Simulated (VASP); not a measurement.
# WSeS in VASP: single point with PBEsol

Aim: the single point of WSeS with PBEsol.

All numbers are computed with VASP 6.6.1; they aren't measurements. Logs are shortened: lines on timing, memory, paths and dates and some standing lists are left out, and cuts for length are marked.

**1. The cell of the first run**

The cell holds a slab with vacuum, 3 atoms: a = 3.243 Å, b = 3.243 Å, c = 25.980 Å, α = 90.00°, β = 90.00°, γ = 120.00°.

**2. Single point, PBEsol**

Contents of INCAR:

```
SYSTEM = WSeS
PREC = Accurate ; ENCUT = 400
EDIFF = 1E-6 ; ISMEAR = 0
SIGMA = 0.04 ; LREAL = .False.
LASPH = .True. ; NELM = 120
ALGO = Normal ; ISIF = 2
LWAVE = .False. ; LCHARG = .False.
LDIPOL = .True. ; IDIPOL = 3
DIPOL = 0.5 0.5 0.357 ; GGA = PS
NBANDS = 20 ; GGA_COMPAT = .False.
NELMDL = -8
```

Contents of KPOINTS:

```
Automatic mesh
0
Gamma
  12 12 1
  0 0 0
```

Contents of POSCAR:

```
WSeS
1.0
    3.2427725744      0.0000000000      0.0000000000
   -1.6213862872      2.8083234281      0.0000000000
    0.0000000000      0.0000000000     25.9800000000
S W Se
1 1 1
Direct
    0.6666666667      0.3333333333      0.2956147323
    0.3333333333      0.6666666667      0.3543924939
    0.6666666667      0.3333333333      0.4195361151
```

Potentials or basis: VASP PAW PBE potentials, release 64 (S, W_sv, Se).

On the command line:

```bash
> cat potpaw_PBE.64/S/POTCAR potpaw_PBE.64/W_sv/POTCAR potpaw_PBE.64/Se/POTCAR > POTCAR
> mpirun -np 1 vasp_std > vasp.out
```

OUTCAR:

```text
SYSTEM = WSeS
   PREC = Accurate
   ENCUT = 400
   EDIFF = 1E-6
   ISMEAR = 0
   LREAL = .False.
   LASPH = .True.
   NELM = 120
   ISIF = 2
   GGA = PS
   NELMDL = -8

 ion  position               nearest neighbor table
   1  0.667  0.333  0.296-   2 2.42   2 2.42   2 2.42
   2  0.333  0.667  0.354-   1 2.42   1 2.42   1 2.42   3 2.52   3 2.52   3 2.52
   3  0.667  0.333  0.420-   2 2.52   2 2.52   2 2.52

  LATTYP: Found a hexagonal cell.
 ALAT       =     3.2427725744
 C/A-ratio  =     8.0116626757

  Lattice vectors:

 A1 = (   3.2427725744,   0.0000000000,   0.0000000000)
 A2 = (  -1.6213862872,   2.8083234281,   0.0000000000)
 A3 = (   0.0000000000,   0.0000000000,  25.9800000000)

Analysis of symmetry for initial positions (statically):
=====================================================================
 Subroutine PRICEL returns:
 Original cell was already a primitive cell.

 Routine SETGRP: Setting up the symmetry group for a
 hexagonal supercell.

 Subroutine GETGRP returns: Found  6 space group operations
 (whereof  6 operations were pure point group operations)
 out of a pool of 24 trial point group operations.

The static configuration has the point symmetry C_3v.

Analysis of symmetry for dynamics (positions and initial velocities):
=====================================================================
 Subroutine PRICEL returns:
 Original cell was already a primitive cell.

 Routine SETGRP: Setting up the symmetry group for a
 hexagonal supercell.

 Subroutine GETGRP returns: Found  6 space group operations
 (whereof  6 operations were pure point group operations)
 out of a pool of 24 trial point group operations.

The dynamic configuration has the point symmetry C_3v.

 Subroutine INISYM returns: Found  6 space group operations
 (whereof  6 operations are pure point group operations),
 and found     1 'primitive' translations

----------------------------------------------------------------------------------------

                                     Primitive cell

  volume of cell :     236.5935

  direct lattice vectors                    reciprocal lattice vectors
     3.242772574  0.000000000  0.000000000     0.308378086  0.178042171  0.000000000
    -1.621386287  2.808323428  0.000000000     0.000000000  0.356084342  0.000000000
     0.000000000  0.000000000 25.980000000     0.000000000  0.000000000  0.038491147

  length of vectors
     3.242772574  3.242772574 25.980000000     0.356084342  0.356084342  0.038491147

  position of ions in fractional coordinates (direct lattice)
     0.666666667  0.333333333  0.295614732
     0.333333333  0.666666667  0.354392494
     0.666666667  0.333333333  0.419536115

  ion indices of the primitive-cell ions
   primitive index   ion index
                 1           1
                 2           2
                 3           3

----------------------------------------------------------------------------------------

 KPOINTS: Automatic mesh

Automatic generation of k-mesh.
 Grid dimensions read from file:
 generate k-points for:   12   12    1

 Generating k-lattice:

  Cartesian coordinates                     Fractional coordinates (reciprocal lattice)
     0.025698174  0.014836848  0.000000000     0.083333333 -0.000000000  0.000000000
     0.000000000  0.029673695  0.000000000     0.000000000  0.083333333  0.000000000
     0.000000000  0.000000000  0.038491147     0.000000000  0.000000000  1.000000000

  Length of vectors
     0.029673695  0.029673695  0.038491147

  Shift w.r.t. Gamma in fractional coordinates (k-lattice)
     0.000000000  0.000000000  0.000000000

 Subroutine IBZKPT returns following result:
 ===========================================

 Found     19 irreducible k-points:

 Following reciprocal coordinates:
            Coordinates               Weight
  0.000000  0.000000  0.000000      1.000000
  0.083333 -0.000000  0.000000      6.000000
  0.166667  0.000000  0.000000      6.000000
  0.250000  0.000000  0.000000      6.000000
  0.333333 -0.000000  0.000000      6.000000
  0.416667  0.000000  0.000000      6.000000
[... 11 lines left out ...]
  0.333333  0.250000  0.000000     12.000000
  0.333333  0.333333  0.000000      2.000000
   k-points           NKPTS =     19   k-points in BZ     NKDIM =     19   number of bands    NBANDS=     20
   number of dos      NEDOS =    301   number of ions     NIONS =      3
   total plane-waves  NPLWV = 103680
   dimension x,y,z NGX =    24 NGY =   24 NGZ =  180
   dimension x,y,z NGXF=    48 NGYF=   48 NGZF=  360
   ions per type =               1   1   1
   NGX,Y,Z   is equivalent  to a cutoff of  12.30, 12.30, 11.52 a.u.
   NGXF,Y,Z  is equivalent  to a cutoff of  24.61, 24.61, 23.04 a.u.
 SYSTEM =  WSeS
   PREC   = accura    normal or accurate (medium, high low for compatibility)
   ISTART =      0    job   : 0-new  1-cont  2-samecut
   ICHARG =      2    charge: 1-file 2-atom 10-const
   ISPIN  =      1    spin polarized calculation?
   LNONCOLLINEAR =      F non collinear calculations
   LSORBIT =      F    spin-orbit coupling
   LASPH  =      T    aspherical Exc in radial PAW
   ENCUT  =  400.0 eV  29.40 Ry    5.42 a.u.   5.29  5.29 42.37*2*pi/ulx,y,z
   NELM   =    120;   NELMIN=  2; NELMDL= -8     # of ELM steps
   EDIFF  = 0.1E-05   stopping-criterion for ELM
   LREAL  =      F    real-space projection
[... 7 lines left out ...]
   TEBEG  =    0.0;   TEEND  =   0.0 temperature during run
   PSTRESS=    0.0 pullay stress
   NELECT =      26.0000    total number of electrons
   NUPDOWN=      -1.0000    fix difference up-down
   EMIN   =  10.00;   EMAX   =-10.00  energy-range for DOS
   EFERMI =   0.00;   METHOD = LEGACY
   ISMEAR =     0;   SIGMA  =   0.04  broadening in eV -4-tet -1-fermi 0-gaus
   EFERMI_NEDOS =   21; number of points for ismear=-14 and -15
   IALGO  =     38    algorithm
   IMIX   =      4    mixing-type and parameters
     AMIX     =   0.40;   BMIX     =  1.00
     AMIX_MAG =   1.60;   BMIX_MAG =  1.00
  volume/ion in A,a.u.               =      78.86       532.20
  Fermi-wavevector in a.u.,A,eV,Ry     =   0.784149  1.481826  8.366073  0.614889
  Thomas-Fermi vector in A             =   1.888222
   LORBIT       =      0    0 simple, 1 ext, 2 COOP (PROOUT), +10 PAW based schemes
   GGA     = PS    functional components
   LHFCALC =     F    Hartree Fock is set to
   AEXX    =    0.0000 exact exchange contribution
   IVDW    =     0    specifies the selected vdW correction
   LEPSILON=     F    determine dielectric tensor
   LRPA    =     F    only Hartree local field effects (RPA)
 non-spin polarized calculation
 Gauss-broadening in eV      SIGMA  =   0.04
  energy-cutoff  :      400.00
  volume of cell :      236.59
 maximum number of plane-waves:      4329
 NGX is ok and might be reduce to    24
   NGX = 11   NGY = 11   NGZ = 85

 dipolmoment           0.000000      0.000000      0.000016 electrons x Angstroem

 number of electron      26.0000004 magnetization

 dipolmoment           0.000000      0.000000     -0.033463 electrons x Angstroem

 Free energy of the ion-electron system (eV)
  ---------------------------------------------------
  ext. energy  EPLUGINS =         0.00000000
  ---------------------------------------------------
  free energy    TOTEN  =       -24.20239873 eV

  energy without entropy =      -24.20239873  energy(sigma->0) =      -24.20239873

 E-fermi :  -2.3809     XC(G=0):  -3.0376

 val. band max:       -2.6661985056   @ k =   0.3333   0.3333   0.0000
 cond. band min:      -0.9802277863   @ k =   0.3333   0.3333   0.0000
 fundamental gap:      1.6859707194
 Fermi energy:        -2.3808883489

 k-point     1 :       0.0000    0.0000    0.0000
  band No.  band energies     occupation
      1     -76.6044      2.00000
      2     -40.8497      2.00000
      3     -40.7123      2.00000
      4     -40.7123      2.00000
      5     -17.4714      2.00000
      6     -15.8966      2.00000
[... 12 lines left out ...]
     19       2.5354      0.00000
     20       2.8285      0.00000

 k-point     2 :       0.0833   -0.0000    0.0000
  band No.  band energies     occupation
      1     -76.6036      2.00000
      2     -40.8462      2.00000
      3     -40.7311      2.00000
      4     -40.7167      2.00000
      5     -17.3620      2.00000
      6     -15.8487      2.00000
[... 12 lines left out ...]
     19       2.8224      0.00000
     20       2.9629      0.00000

 k-point     3 :       0.1667    0.0000    0.0000
  band No.  band energies     occupation
      1     -76.6012      2.00000
      2     -40.8368      2.00000
      3     -40.7822      2.00000
      4     -40.7286      2.00000
      5     -17.0491      2.00000
      6     -15.7127      2.00000
[... 12 lines left out ...]
     19       3.3228      0.00000
     20       3.3581      0.00000

 k-point     4 :       0.2500    0.0000    0.0000
  band No.  band energies     occupation
      1     -76.5980      2.00000
      2     -40.8512      2.00000
      3     -40.8238      2.00000
      4     -40.7449      2.00000
      5     -16.5801      2.00000
      6     -15.5125      2.00000
[... 12 lines left out ...]
     19       3.8780      0.00000
     20       4.0015      0.00000

 k-point     5 :       0.3333   -0.0000    0.0000
  band No.  band energies     occupation
      1     -76.5948      2.00000
      2     -40.9194      2.00000
      3     -40.8108      2.00000
      4     -40.7612      2.00000
      5     -16.0436      2.00000
      6     -15.2914      2.00000
[... 12 lines left out ...]
     19       4.1580      0.00000
     20       4.5790      0.00000

 k-point     6 :       0.4167    0.0000    0.0000
  band No.  band energies     occupation
      1     -76.5924      2.00000
      2     -40.9688      2.00000
      3     -40.8012      2.00000
      4     -40.7730      2.00000
      5     -15.5864      2.00000
      6     -15.1114      2.00000
[... 12 lines left out ...]
     19       4.5226      0.00000
     20       4.7773      0.00000

 k-point     7 :       0.5000    0.0000    0.0000
  band No.  band energies     occupation
      1     -76.5915      2.00000
      2     -40.9867      2.00000
      3     -40.7977      2.00000
      4     -40.7774      2.00000
      5     -15.4001      2.00000
      6     -15.0397      2.00000
[... 12 lines left out ...]
     19       4.7485      0.00000
     20       4.9275      0.00000
[... 162 lines left out ...]
 k-point    15 :       0.3333    0.1667    0.0000
  band No.  band energies     occupation
      1     -76.5915      2.00000
      2     -40.9525      2.00000
      3     -40.8127      2.00000
      4     -40.7977      2.00000
      5     -15.4273      2.00000
      6     -15.0286      2.00000
[... 12 lines left out ...]
     19       5.1558      0.00000
     20       5.6956      0.00000

 k-point    16 :       0.4167    0.1667    0.0000
  band No.  band energies     occupation
      1     -76.5908      2.00000
      2     -40.9644      2.00000
      3     -40.8202      2.00000
      4     -40.7947      2.00000
      5     -15.2644      2.00000
      6     -14.9608      2.00000
[... 12 lines left out ...]
     19       5.6191      0.00000
     20       6.1274      0.00000

 k-point    17 :       0.2500    0.2500    0.0000
  band No.  band energies     occupation
      1     -76.5916      2.00000
      2     -40.9363      2.00000
      3     -40.8293      2.00000
      4     -40.7977      2.00000
      5     -15.4362      2.00000
      6     -15.0249      2.00000
[... 12 lines left out ...]
     19       5.1196      0.00000
     20       5.4842      0.00000

 k-point    18 :       0.3333    0.2500    0.0000
  band No.  band energies     occupation
      1     -76.5904      2.00000
      2     -40.9397      2.00000
      3     -40.8568      2.00000
      4     -40.7930      2.00000
      5     -15.1858      2.00000
      6     -14.9130      2.00000
[... 12 lines left out ...]
     19       4.7929      0.00000
     20       6.1853      0.00000

 k-point    19 :       0.3333    0.3333    0.0000
  band No.  band energies     occupation
      1     -76.5899      2.00000
      2     -40.9184      2.00000
      3     -40.8895      2.00000
      4     -40.7912      2.00000
      5     -15.0962      2.00000
      6     -14.8667      2.00000
[... 12 lines left out ...]
     19       4.1265      0.00000
     20       6.4894      0.00000

------------------------ aborting loop because EDIFF is reached ----------------------------------------

 vacuum level on the upper side and lower side of the slab       (xc-potential included)        -0.335         0.317

  FORCE on cell =-STRESS in cart. coord.  units (eV):
  Direction    XX          YY          ZZ          XY          YZ          ZX
  --------------------------------------------------------------------------------------
  -------------------------------------------------------------------------------------
  Total       -1.0141971     -1.0141971     -0.0775316      0.0000000     -0.0000000      0.0000000
  in kB       -6.8679983     -6.8679983     -0.5250327      0.0000000     -0.0000000      0.0000000
  external PRESSURE =      -4.7536764 kB  Pullay stress =       0.0000000 kB

 VOLUME and BASIS-vectors are now :
 -----------------------------------------------------------------------------
  energy-cutoff  :      400.00
  volume of cell :      236.59
      direct lattice vectors                 reciprocal lattice vectors
     3.242772574  0.000000000  0.000000000     0.308378086  0.178042171  0.000000000
    -1.621386287  2.808323428  0.000000000     0.000000000  0.356084342  0.000000000
     0.000000000  0.000000000 25.980000000     0.000000000  0.000000000  0.038491147

 POSITION                                       TOTAL-FORCE (eV/Angst)
 -----------------------------------------------------------------------------------
      1.62139      0.93611      7.68007        -0.000000      0.000000      0.093044
     -0.00000      1.87222      9.20712         0.000000     -0.000000     -0.146260
      1.62139      0.93611     10.89955         0.000000     -0.000000      0.053217
 -----------------------------------------------------------------------------------
    total drift:                                0.000000      0.000000      0.000337

  FREE ENERGIE OF THE ION-ELECTRON SYSTEM (eV)
  ---------------------------------------------------
  free  energy   TOTEN  =       -24.2023987286 eV

  energy  without entropy=      -24.2023987286  energy(sigma->0) =      -24.20239873

 vacuum level on the upper side and lower side of the slab         2.473         3.141
```

Run time: 98 s. Hardware: 1 thread of Intel Xeon Platinum 8375C at 2.90GHz (Ice Lake), shared host; peak memory 0.33 GiB.

What came out:

```
Free energy            : -24.2024 eV
Largest force          : 0.146 eV/Å
Band gap on the k mesh : 1.69 eV
```

Forces in eV/Å, atoms in the order of the input:
```
S    0.000  0.000  0.093
W    0.000  0.000 -0.146
Se   0.000  0.000  0.053
```

Caveat: the PAW data sets were made with another functional, which shifts forces and pressure a little; spin-orbit coupling is left out, which moves the levels of the heavy elements.
